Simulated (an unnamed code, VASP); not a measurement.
**One calculation of Hg, two programs**

The input INCAR:

```
PREC     = Accurate       # precision mode
ENCUT    = 550            # plane-wave cutoff, eV
EDIFF    = 1E-6           # SCF threshold, eV
ISMEAR   = 0              # smearing method
SIGMA    = 0.05           # smearing width, eV
LREAL    = F              # projectors in reciprocal space
LASPH    = T              # aspherical terms in the spheres
NELM     = 120            # most SCF steps
ALGO     = Normal         # electronic algorithm
ISIF     = 2              # what is computed and relaxed
LWAVE    = F              # write WAVECAR
LCHARG   = F              # write CHGCAR
GGA      = PE             # functional
NBANDS   = 37             # bands
GGA_COMPAT= F
```

File KPOINTS:

```
Automatic mesh
0
Gamma
  9 9 10
```

Contents of POSCAR:

```
Hg
1.0
    4.5400000000      0.0000000000      0.0000000000
   -2.2700000000      3.9317553332      0.0000000000
    0.0000000000      0.0000000000      3.8700000000
Hg
3
Direct
    0.3485927956      0.6918748528      0.5289260254
    0.0000000000      0.0000000000      0.0000000000
    0.6666666667      0.3333333333      0.5000000000
```

Input for the unnamed code:

```yaml
crystal:
  lattice:
    - [4.54, 0.0, 0.0]
    - [-2.27, 3.9317553332, 0.0]
    - [0.0, 0.0, 3.87]
  atoms:
    - { symbol: Hg, position: [0.3485927956, 0.6918748528, 0.5289260254] }
    - { symbol: Hg, position: [0.0, 0.0, 0.0] }
    - { symbol: Hg, position: [0.6666666667, 0.3333333333, 0.5] }
basis:
  ecutwfc: 420
  fft_grid_basis: typed
kpoints:
  mp_grid: { grid: [9, 9, 10] }
hamiltonian:
  xc: pbe
  pseudopotentials: { kind: paw }
scf:
  occupations: { method: gaussian, width: 0.05 }
output:
  forces: true
  stress: true
  eigenvalues: true
  bader: true
  write_density: true
  volumetric_format: npy
```

Alike in both runs: task single point; functional PBE; k mesh 9 × 9 × 10; occupations gaussian, width 0.05 eV; no spin polarisation.

|  | VASP | unnamed code |
| --- | --- | --- |
| version | VASP 6.6.1 | unnamed code |
| potentials or method | VASP PAW PBE potentials, release 64 (Hg_sv_GW) | scalar-relativistic, plane waves, PAW |
| plane-wave cutoff (eV) | 550 | 420 |
| valence electrons in the cell | 60 | 60 |

```tsv
	VASP	unnamed code	unnamed code less VASP
gap on the k mesh at the Fermi level (eV)	none	none	-
pressure (GPa)	13.5	13.7	+0.24
traceless stress, the component that is largest in VASP (GPa)	-9.50	-9.42	+0.081
rms of the force components (eV/Å)	0.622	0.616	-0.0061
```

Atom by atom the forces differ by 0.006 eV/Å (rms over components). A gap of «none» marks a metal or a gap that the smearing closes. The functional is the same, so the differences come from potentials, cutoffs and numerics.

Spin-orbit coupling is off throughout.

Time and hardware:

|  | unnamed code | VASP |
| --- | --- | --- |
| wall time | 182 s | not given |
| run on | 1 thread | 1 core |
| processor | Arm Neoverse N1 | Intel Xeon 6975P-C (Granite Rapids) |
| launch command | `dft run input.yaml --threads 1 --pin off --max-ram 2560MiB --backend cpu --events-out ev --progress --plain --runs-dir out` | `mpirun -np 1 vasp_std > vasp.out` |

Each time is that of a single run on a shared host, so it is rough. A run may also have computed things that aren't shown. The unnamed code was a development build.
